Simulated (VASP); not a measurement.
# AlFe (Pm-3m) in VASP: further runs

Runs on AlFe. Level: PBE+D3(BJ). Tasks: single point, relaxation of cell and atoms.

Everything below comes from runs of VASP 6.6.1. Logs are shortened: lines on timing, memory, paths and dates and some standing lists are left out, and cuts for length are marked.

## 1. The cell of the first run

Symmetry: Pm-3m, No. 221, cubic system. The conventional cell has a = 2.840 Å, b = 2.840 Å, c = 2.840 Å, α = 90.00°, β = 90.00°, γ = 90.00°. Fe (site symmetry m-3m) has 8 Al at 2.46 Å and 6 Fe at 2.84 Å within 3.2 Å. Al (site symmetry m-3m) has 8 Fe at 2.46 Å and 6 Al at 2.84 Å within 3.2 Å.

## 2. Single point, PBE+D3(BJ)

INCAR reads:

```
SYSTEM = AlFe
PREC = Accurate
ENCUT = 600
EDIFF = 1E-6
ISMEAR = 0
SIGMA = 0.1
LREAL = .False.
LASPH = .True.
NELM = 120
ALGO = Normal
ISIF = 2
LWAVE = .False.
LCHARG = .False.
GGA = PE
IVDW = 12
NBANDS = 12
GGA_COMPAT = .False.
```

KPOINTS reads:

```
regular mesh
0
Gamma
  6 6 6
  0 0 0
```

POSCAR reads:

```
AlFe
1.0
    2.8400000000      0.0000000000      0.0000000000
    0.0000000000      2.8400000000      0.0000000000
    0.0000000000      0.0000000000      2.8400000000
Fe Al
1 1
Direct
    0.0000000000      0.0000000000      0.0000000000
    0.5000000000      0.5000000000      0.5000000000
```

Potentials or basis: VASP PAW PBE potentials, release 64 (Fe, Al).

Command:

```bash
$ cat potpaw_PBE.64/Fe/POTCAR potpaw_PBE.64/Al/POTCAR > POTCAR
$ mpirun -np 1 vasp_std > vasp.out
```

OUTCAR:

```text
SYSTEM = AlFe
   PREC = Accurate
   ENCUT = 600
   EDIFF = 1E-6
   ISMEAR = 0
   LREAL = .False.
   LASPH = .True.
   NELM = 120
   ISIF = 2
   GGA = PE
   IVDW = 12
 IVDW          = 12

 ion  position               nearest neighbor table
   1  0.000  0.000  0.000-   2 2.46   2 2.46   2 2.46   2 2.46   2 2.46   2 2.46   2 2.46   2 2.46

   2  0.500  0.500  0.500-   1 2.46   1 2.46   1 2.46   1 2.46   1 2.46   1 2.46   1 2.46   1 2.46

  LATTYP: Found a simple cubic cell.
 ALAT       =     2.8400000000

  Lattice vectors:

 A1 = (   2.8400000000,   0.0000000000,   0.0000000000)
 A2 = (   0.0000000000,   2.8400000000,   0.0000000000)
 A3 = (   0.0000000000,   0.0000000000,   2.8400000000)

Analysis of symmetry for initial positions (statically):
=====================================================================
 Subroutine PRICEL returns:
 Original cell was already a primitive cell.

 Routine SETGRP: Setting up the symmetry group for a
 simple cubic supercell.

 Subroutine GETGRP returns: Found 48 space group operations
 (whereof 48 operations were pure point group operations)
 out of a pool of 48 trial point group operations.

The static configuration has the point symmetry O_h .

Analysis of symmetry for dynamics (positions and initial velocities):
=====================================================================
 Subroutine PRICEL returns:
 Original cell was already a primitive cell.

 Routine SETGRP: Setting up the symmetry group for a
 simple cubic supercell.

 Subroutine GETGRP returns: Found 48 space group operations
 (whereof 48 operations were pure point group operations)
 out of a pool of 48 trial point group operations.

The dynamic configuration has the point symmetry O_h .

 Subroutine INISYM returns: Found 48 space group operations
 (whereof 48 operations are pure point group operations),
 and found     1 'primitive' translations

----------------------------------------------------------------------------------------

                                     Primitive cell

  volume of cell :      22.9063

  direct lattice vectors                    reciprocal lattice vectors
     2.840000000  0.000000000  0.000000000     0.352112676  0.000000000  0.000000000
     0.000000000  2.840000000  0.000000000     0.000000000  0.352112676  0.000000000
     0.000000000  0.000000000  2.840000000     0.000000000  0.000000000  0.352112676

  length of vectors
     2.840000000  2.840000000  2.840000000     0.352112676  0.352112676  0.352112676

  position of ions in fractional coordinates (direct lattice)
     0.000000000  0.000000000  0.000000000
     0.500000000  0.500000000  0.500000000

  ion indices of the primitive-cell ions
   primitive index   ion index
                 1           1
                 2           2

----------------------------------------------------------------------------------------

 KPOINTS: regular mesh

Automatic generation of k-mesh.
 Grid dimensions read from file:
 generate k-points for:    6    6    6

 Generating k-lattice:

  Cartesian coordinates                     Fractional coordinates (reciprocal lattice)
     0.058685446  0.000000000  0.000000000     0.166666667  0.000000000  0.000000000
     0.000000000  0.058685446  0.000000000     0.000000000  0.166666667  0.000000000
     0.000000000  0.000000000  0.058685446     0.000000000  0.000000000  0.166666667

  Length of vectors
     0.058685446  0.058685446  0.058685446

  Shift w.r.t. Gamma in fractional coordinates (k-lattice)
     0.000000000  0.000000000  0.000000000

 Subroutine IBZKPT returns following result:
 ===========================================

 Found     20 irreducible k-points:

 Following reciprocal coordinates:
            Coordinates               Weight
  0.000000  0.000000  0.000000      1.000000
  0.166667  0.000000  0.000000      6.000000
  0.333333  0.000000  0.000000      6.000000
  0.500000  0.000000  0.000000      3.000000
  0.166667  0.166667  0.000000     12.000000
  0.333333  0.166667  0.000000     24.000000
[... 12 lines left out ...]
  0.500000  0.500000  0.333333      6.000000
  0.500000  0.500000  0.500000      1.000000
   k-points           NKPTS =     20   k-points in BZ     NKDIM =     20   number of bands    NBANDS=     12
   number of dos      NEDOS =    301   number of ions     NIONS =      2
   total plane-waves  NPLWV =  13824
   dimension x,y,z NGX =    24 NGY =   24 NGZ =   24
   dimension x,y,z NGXF=    48 NGYF=   48 NGZF=   48
   ions per type =               1   1
   NGX,Y,Z   is equivalent  to a cutoff of  14.05, 14.05, 14.05 a.u.
   NGXF,Y,Z  is equivalent  to a cutoff of  28.10, 28.10, 28.10 a.u.
 SYSTEM =  AlFe
   PREC   = accura    normal or accurate (medium, high low for compatibility)
   ISTART =      0    job   : 0-new  1-cont  2-samecut
   ICHARG =      2    charge: 1-file 2-atom 10-const
   ISPIN  =      1    spin polarized calculation?
   LNONCOLLINEAR =      F non collinear calculations
   LSORBIT =      F    spin-orbit coupling
   LASPH  =      T    aspherical Exc in radial PAW
   ENCUT  =  600.0 eV  44.10 Ry    6.64 a.u.   5.67  5.67  5.67*2*pi/ulx,y,z
   NELM   =    120;   NELMIN=  2; NELMDL= -5     # of ELM steps
   EDIFF  = 0.1E-05   stopping-criterion for ELM
   LREAL  =      F    real-space projection
   EDIFFG = 0.1E-04   stopping-criterion for IOM
   NSW    =      0    number of steps for IOM
   IBRION =     -1    ionic relax: 0-MD 1-quasi-New 2-CG
   NFREE  =      0    steps in history (QN), initial steepest desc. (CG)
   ISIF   =      2    stress and relaxation
   ISYM   =      2    0-nonsym 1-usesym 2-fastsym
   POTIM  = 0.5000    time-step for ionic-motion
   TEBEG  =    0.0;   TEEND  =   0.0 temperature during run
   PSTRESS=    0.0 pullay stress
   NELECT =      11.0000    total number of electrons
   NUPDOWN=      -1.0000    fix difference up-down
   EMIN   =  10.00;   EMAX   =-10.00  energy-range for DOS
   EFERMI =   0.00;   METHOD = LEGACY
   ISMEAR =     0;   SIGMA  =   0.10  broadening in eV -4-tet -1-fermi 0-gaus
   EFERMI_NEDOS =   21; number of points for ismear=-14 and -15
   IALGO  =     38    algorithm
   IMIX   =      4    mixing-type and parameters
     AMIX     =   0.40;   BMIX     =  1.00
     AMIX_MAG =   1.60;   BMIX_MAG =  1.00
  volume/ion in A,a.u.               =      11.45        77.29
  Fermi-wavevector in a.u.,A,eV,Ry     =   1.281998  2.422625 22.361436  1.643519
  Thomas-Fermi vector in A             =   2.414335
   LORBIT       =      0    0 simple, 1 ext, 2 COOP (PROOUT), +10 PAW based schemes
   GGA     = PE    functional components
   LHFCALC =     F    Hartree Fock is set to
   AEXX    =    0.0000 exact exchange contribution
   IVDW    =    12    specifies the selected vdW correction
   LEPSILON=     F    determine dielectric tensor
   LRPA    =     F    only Hartree local field effects (RPA)
 non-spin polarized calculation
 Gauss-broadening in eV      SIGMA  =   0.10
  energy-cutoff  :      600.00
  volume of cell :       22.91
 maximum number of plane-waves:       784
 NGX is ok and might be reduce to    24

 number of electron      11.0000005 magnetization

 Free energy of the ion-electron system (eV)
  ---------------------------------------------------
  ext. energy  EPLUGINS =         0.00000000
  ---------------------------------------------------
  free energy    TOTEN  =       -12.61103652 eV

  energy without entropy =      -12.59533097  energy(sigma->0) =      -12.60318375

 E-fermi :   8.2656     XC(G=0): -12.3195

 val. band max:        8.2496408617   @ k =   0.1667   0.1667   0.0000
 cond. band min:       8.2849834790   @ k =   0.3333   0.1667   0.0000
 fundamental gap:      0.0353426173
 Fermi energy:         8.2655981059

 k-point     1 :       0.0000    0.0000    0.0000
  band No.  band energies     occupation
      1      -2.2166      2.00000
      2       5.9631      2.00000
      3       5.9631      2.00000
      4       8.4491      0.00946
      5       8.4491      0.00946
      6       8.4491      0.00946
      7      14.9879      0.00000
      8      14.9879      0.00000
      9      14.9879      0.00000
     10      17.9412      0.00000
     11      17.9412      0.00000
     12      24.8304      0.00000

 k-point     2 :       0.1667    0.0000    0.0000
  band No.  band energies     occupation
      1      -1.6852      2.00000
      2       5.8410      2.00000
      3       6.1236      2.00000
      4       8.1428      1.91765
      5       8.1428      1.91764
      6       8.4825      0.00216
      7      12.2196      0.00000
      8      15.7391      0.00000
      9      15.7391      0.00000
     10      17.7745      0.00000
     11      20.3996      0.00000
     12      26.5298      0.00000

 k-point     3 :       0.3333    0.0000    0.0000
  band No.  band energies     occupation
      1      -0.1518      2.00000
      2       4.6548      2.00000
      3       6.4706      2.00000
      4       7.6282      2.00000
      5       7.6282      2.00000
      6       8.5501      0.00006
      7      10.0252      0.00000
      8      17.3725      0.00000
      9      17.6136      0.00000
     10      17.6136      0.00000
     11      22.5213      0.00000
     12      23.5519      0.00000
[... 226 lines left out ...]
 k-point    19 :       0.5000    0.5000    0.3333
  band No.  band energies     occupation
      1       4.4419      2.00000
      2       5.0764      2.00000
      3       5.0764      2.00000
      4       8.0415      1.99847
      5       9.2163      0.00000
      6      10.2077      0.00000
      7      10.2077      0.00000
      8      11.8018      0.00000
      9      12.9941      0.00000
     10      15.9274      0.00000
     11      16.6532      0.00000
     12      16.6532      0.00000

 k-point    20 :       0.5000    0.5000    0.5000
  band No.  band energies     occupation
      1       4.8556      2.00000
      2       4.8556      2.00000
      3       4.8556      2.00000
      4       9.2275      0.00000
      5       9.2275      0.00000
      6      11.4518      0.00000
      7      11.4518      0.00000
      8      11.4518      0.00000
      9      12.9812      0.00000
     10      14.7539      0.00000
     11      14.7539      0.00000
     12      14.7539      0.00000

------------------------ aborting loop because EDIFF is reached ----------------------------------------

 Edisp (eV)   -0.83392

 E8    (eV) :    -0.3739

  FORCE on cell =-STRESS in cart. coord.  units (eV):
  Direction    XX          YY          ZZ          XY          YZ          ZX
  --------------------------------------------------------------------------------------
  -------------------------------------------------------------------------------------
  Total      -0.05417    -0.05417    -0.05417     0.00000     0.00000    -0.00000
  in kB      -3.78908    -3.78908    -3.78908     0.00000     0.00000    -0.00000
  external pressure =       -3.79 kB  Pullay stress =        0.00 kB

 VOLUME and BASIS-vectors are now :
 -----------------------------------------------------------------------------
  energy-cutoff  :      600.00
  volume of cell :       22.91
      direct lattice vectors                 reciprocal lattice vectors
     2.840000000  0.000000000  0.000000000     0.352112676  0.000000000  0.000000000
     0.000000000  2.840000000  0.000000000     0.000000000  0.352112676  0.000000000
     0.000000000  0.000000000  2.840000000     0.000000000  0.000000000  0.352112676

 POSITION                                       TOTAL-FORCE (eV/Angst)
 -----------------------------------------------------------------------------------
      0.00000      0.00000      0.00000         0.000000      0.000000      0.000000
      1.42000      1.42000      1.42000         0.000000      0.000000      0.000000
 -----------------------------------------------------------------------------------
    total drift:                                0.000000      0.000000      0.000000

  FREE ENERGIE OF THE ION-ELECTRON SYSTEM (eV)
  ---------------------------------------------------
  free  energy   TOTEN  =       -13.4449555129 eV

  energy  without entropy=      -13.4292499620  energy(sigma->0) =      -13.43710274
```

Wall time 12 s (1 thread of Intel Xeon 8259CL, shared host); peak memory 0.15 GiB.

What came out:

* Free energy: -13.4450 eV
* Pressure: -0.4 GPa
* Band gap on the k mesh: zero (an odd number of electrons rules out a gap without spin polarisation)
* Dispersion energy per atom: -0.417 eV

Caveat: the k points lie up to 0.37 Å⁻¹ apart, too coarse for converged energies and pressures of a metal; the run has no spin polarisation. Spin polarisation is off, so any magnetic state and its effect on volume and gap are missing.

## 3. Single point, PBE+D3(BJ)

INCAR reads:

```
  PREC = Accurate
  ENCUT = 600
  EDIFF = 1E-6
  ISMEAR = 0
  SIGMA = 0.1
  LREAL = False
  LASPH = True
  NELM = 120
  ALGO = Normal
  ISIF = 2
  LWAVE = False
  LCHARG = False
  GGA = PE
  IVDW = 12
  NBANDS = 12
  GGA_COMPAT = False
```

KPOINTS reads:

```
regular mesh
0
Gamma
  14 14 14
```

POSCAR reads:

```
AlFe
1.0
    2.8385032542      0.0000000000      0.0000000000
    0.0000000000      2.8385032542      0.0000000000
    0.0000000000      0.0000000000      2.8385032542
Fe Al
1 1
Direct
    0.0000000000      0.0000000000      0.0000000000
    0.5000000000      0.5000000000      0.5000000000
```

Potentials or basis: VASP PAW PBE potentials, release 64 (Fe, Al).

Command:

```bash
$ cat potpaw_PBE.64/Fe/POTCAR potpaw_PBE.64/Al/POTCAR > POTCAR
$ mpirun -np 1 vasp_std > vasp.out
```

OUTCAR:

```text
PREC = Accurate
   ENCUT = 600
   EDIFF = 1E-6
   ISMEAR = 0
   LREAL = False
   LASPH = True
   NELM = 120
   ISIF = 2
   GGA = PE
   IVDW = 12
 IVDW          = 12

 ion  position               nearest neighbor table
   1  0.000  0.000  0.000-   2 2.46   2 2.46   2 2.46   2 2.46   2 2.46   2 2.46   2 2.46   2 2.46

   2  0.500  0.500  0.500-   1 2.46   1 2.46   1 2.46   1 2.46   1 2.46   1 2.46   1 2.46   1 2.46

  LATTYP: Found a simple cubic cell.
 ALAT       =     2.8385032542

  Lattice vectors:

 A1 = (   2.8385032542,   0.0000000000,   0.0000000000)
 A2 = (   0.0000000000,   2.8385032542,   0.0000000000)
 A3 = (   0.0000000000,   0.0000000000,   2.8385032542)

Analysis of symmetry for initial positions (statically):
=====================================================================
 Subroutine PRICEL returns:
 Original cell was already a primitive cell.

 Routine SETGRP: Setting up the symmetry group for a
 simple cubic supercell.

 Subroutine GETGRP returns: Found 48 space group operations
 (whereof 48 operations were pure point group operations)
 out of a pool of 48 trial point group operations.

The static configuration has the point symmetry O_h .

[... 175 lines left out ...]
      6       8.4521      0.01079
      7      15.0181      0.00000
      8      15.0181      0.00000
      9      15.0181      0.00000
     10      17.9649      0.00000
     11      17.9649      0.00000
     12      24.8820      0.00000
[... 331 lines left out ...]
 k-point    24 :       0.3571    0.2143    0.0000
  band No.  band energies     occupation
      1       0.9124      2.00000
      2       4.8247      2.00000
      3       6.4709      2.00000
      4       7.2532      2.00000
      5       7.6608      2.00000
      6       8.1612      1.88227
      7      10.0683      0.00000
      8      13.8027      0.00000
      9      17.5382      0.00000
     10      19.0134      0.00000
     11      21.2653      0.00000
     12      23.6915      0.00000

 [... further k-points ...]

------------------------ aborting loop because EDIFF is reached ----------------------------------------

 Edisp (eV)   -0.83529

 E8    (eV) :    -0.3745

  FORCE on cell =-STRESS in cart. coord.  units (eV):
  Direction    XX          YY          ZZ          XY          YZ          ZX
  --------------------------------------------------------------------------------------
  -------------------------------------------------------------------------------------
  Total       0.00597     0.00597     0.00597     0.00000    -0.00000    -0.00000
  in kB       0.41798     0.41798     0.41798     0.00000    -0.00000    -0.00000
  external pressure =        0.42 kB  Pullay stress =        0.00 kB

 VOLUME and BASIS-vectors are now :
 -----------------------------------------------------------------------------
  energy-cutoff  :      600.00
  volume of cell :       22.87
      direct lattice vectors                 reciprocal lattice vectors
     2.838503254  0.000000000  0.000000000     0.352298345  0.000000000  0.000000000
     0.000000000  2.838503254  0.000000000     0.000000000  0.352298345  0.000000000
     0.000000000  0.000000000  2.838503254     0.000000000  0.000000000  0.352298345

 POSITION                                       TOTAL-FORCE (eV/Angst)
 -----------------------------------------------------------------------------------
      0.00000      0.00000      0.00000         0.000000      0.000000      0.000000
      1.41925      1.41925      1.41925         0.000000      0.000000      0.000000
 -----------------------------------------------------------------------------------
    total drift:                                0.000000      0.000000      0.000000

  FREE ENERGIE OF THE ION-ELECTRON SYSTEM (eV)
  ---------------------------------------------------
  free  energy   TOTEN  =       -13.4411270812 eV

  energy  without entropy=      -13.4266769021  energy(sigma->0) =      -13.43390199
```

stdout:

```text
POSCAR found type information on POSCAR FeAl
 POSCAR found :  2 types and       2 ions
 scaLAPACK will be used
 LDA part: xc-table for (Slater+PW92), standard interpolation
 POSCAR, INCAR and KPOINTS ok, starting setup
 FFT: planning ... GRIDC
 FFT: planning ... GRID_SOFT
 FFT: planning ... GRID
 WAVECAR not read
 entering main loop
```

Run time: 34 s. Hardware: 1 thread of Intel Xeon 8259CL, shared host; peak memory 0.18 GiB.

What came out:

```
Free energy                : -13.4411 eV
Pressure                   : 0.0 GPa
Band gap on the k mesh     : zero (an odd number of electrons rules out a gap without spin polarisation)
Dispersion energy per atom : -0.418 eV
```

Caveat: the run has no spin polarisation. Spin polarisation is off, so any magnetic state and its effect on volume and gap are missing.

## 4. Single point, PBE+D3(BJ)

INCAR reads:

```
SYSTEM = AlFe
ALGO = Normal ; EDIFF = 1E-6
ENCUT = 600 ; GGA = PE
GGA_COMPAT = .FALSE. ; ISIF = 2
ISMEAR = 0 ; IVDW = 12
LASPH = .TRUE. ; LCHARG = .FALSE.
LREAL = .FALSE. ; LWAVE = .FALSE.
NBANDS = 12 ; NELM = 120
PREC = Accurate ; SIGMA = 0.1
```

KPOINTS reads:

```
k-points
0
G
  14 14 14
  0 0 0
```

POSCAR is that of step 3.

Command:

```bash
$ cat potpaw_PBE.64/Fe/POTCAR potpaw_PBE.64/Al/POTCAR > POTCAR
$ mpirun -np 1 vasp_std > vasp.out
```

Run time: 31 s. Hardware: 1 thread of Intel Xeon 8259CL, shared host; peak memory 0.18 GiB.

The run converged. Its results:

```yaml
Free_energy: -13.4411 eV
Pressure: 0.0 GPa
Band_gap_on_the_k_mesh: zero (an odd number of electrons rules out a gap without spin polarisation)
Dispersion_energy_per_atom: -0.418 eV
```

Levels at points of the mesh, in eV from the Fermi level:
```tsv
k point	band 3	band 4	band 5	band 6	band 7	band 8	band 9	band 10
(0.00, 0.00, 0.00)	-2.31	0.18	0.18	0.18	6.75	6.75	6.75	9.69
(0.50, 0.00, 0.00)	-1.62	-0.86	-0.86	0.32	1.37	8.89	11.50	11.50
(0.50, 0.50, 0.00)	-2.01	-2.01	-0.61	-0.61	0.91	3.73	4.71	13.41
(0.50, 0.50, 0.50)	-3.41	0.96	0.96	3.20	3.20	3.20	4.75	6.51
```

Caveat: the run has no spin polarisation.

(Continued in part 2 of 2.)

The gap in the log of VASP goes by the Fermi energy; the results here count the filled bands.